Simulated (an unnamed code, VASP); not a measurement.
TlAgTe2: VASP beside the unnamed code

File INCAR:

```
  PREC = Accurate
  ENCUT = 520
  EDIFF = 1E-8
  ISMEAR = -1
  SIGMA = 0.05
  LREAL = F
  LASPH = T
  NELM = 60
  ALGO = Normal
  ISIF = 2
  LWAVE = F
  LCHARG = F
  GGA = CA
  LEFG = T
  NBANDS = 26
```

File KPOINTS:

```
Automatic mesh
0
Gamma
  13 13 13
```

Contents of POSCAR:

```
TlAgTe2
1.0
   -1.9600000000      1.9600000000      7.4578000000
    1.9600000000     -1.9600000000      7.4578000000
    1.9600000000      1.9600000000     -7.4578000000
Tl Ag Te
1 1 2
Direct
    0.0000000000      0.0000000000      0.0000000000
    0.7500000000      0.2500000000      0.5000000000
    0.3690000000      0.3690000000      0.0000000000
    0.6310000000      0.6310000000      0.0000000000
```

Input for the unnamed code:

```yaml
crystal:
  lattice:
    - [-1.96, 1.96, 7.4578]
    - [1.96, -1.96, 7.4578]
    - [1.96, 1.96, -7.4578]
  atoms:
    - { symbol: Tl, position: [0.0, 0.0, 0.0] }
    - { symbol: Ag, position: [0.75, 0.25, 0.5] }
    - { symbol: Te, position: [0.369, 0.369, 0.0] }
    - { symbol: Te, position: [0.631, 0.631, 0.0] }
kpoints:
  mp_grid: { grid: [13, 13, 13] }
scf:
  occupations: { method: fermi_dirac, width: 0.05 }
hamiltonian:
  xc: lda
  pseudopotentials: { kind: paw }
output:
  forces: true
  stress: true
  eigenvalues: true
  efg: { contact_densities: true }
  write_density: true
  write_potential: true
  elf: true
  volumetric_format: npy
```

Change from the starting cell: zz strain of -2 %.

Alike in both runs: task electric field gradients; functional LDA; k mesh 13 × 13 × 13; occupations fermi-dirac, width 0.05 eV; no spin polarisation.

|  | VASP | unnamed code |
| --- | --- | --- |
| version | VASP 6.6.1 | unnamed code |
| potentials or method | VASP PAW LDA potentials, release 64 (Tl_d, Ag, Te) | PAW with the unnamed code's default frozen-core files, scalar-relativistic |
| plane-wave cutoff (eV) | 520 | 420 |
| valence electrons in the cell | 36 | 64 |

```csv
,VASP,unnamed code,unnamed code less VASP
pressure (GPa),-0.2,-0.2,-0.03
"traceless stress, the component that is largest in VASP (GPa)",1.83,1.79,-0.032
rms of the force components (eV/Å),0.111,0.106,-0.0050
size of Vzz on the site where it differs most (V/Å²),39.2,17.6,-21.58
```

LDA's correlation is that of Perdew and Zunger in VASP and of Perdew and Wang (1992) in the unnamed code. Atom by atom the forces differ by 0.005 eV/Å (rms over components). VASP's potentials hold 36 valence electrons a cell and the unnamed code's 64, so a difference there can come from the potentials and not from the codes.

Spin-orbit coupling is off throughout.

Run times:

- unnamed code: 44 s of wall time on 1 thread of an AMD EPYC 9R45 (Zen 5), started by `dft run input.yaml --threads 1 --pin off --max-ram 4096MiB --backend cpu --events-out ev --progress --plain --runs-dir out`.

Each time is that of a single run on a host shared with other jobs, which can slow it. A run may also have computed things that aren't shown. The unnamed code was a development build.
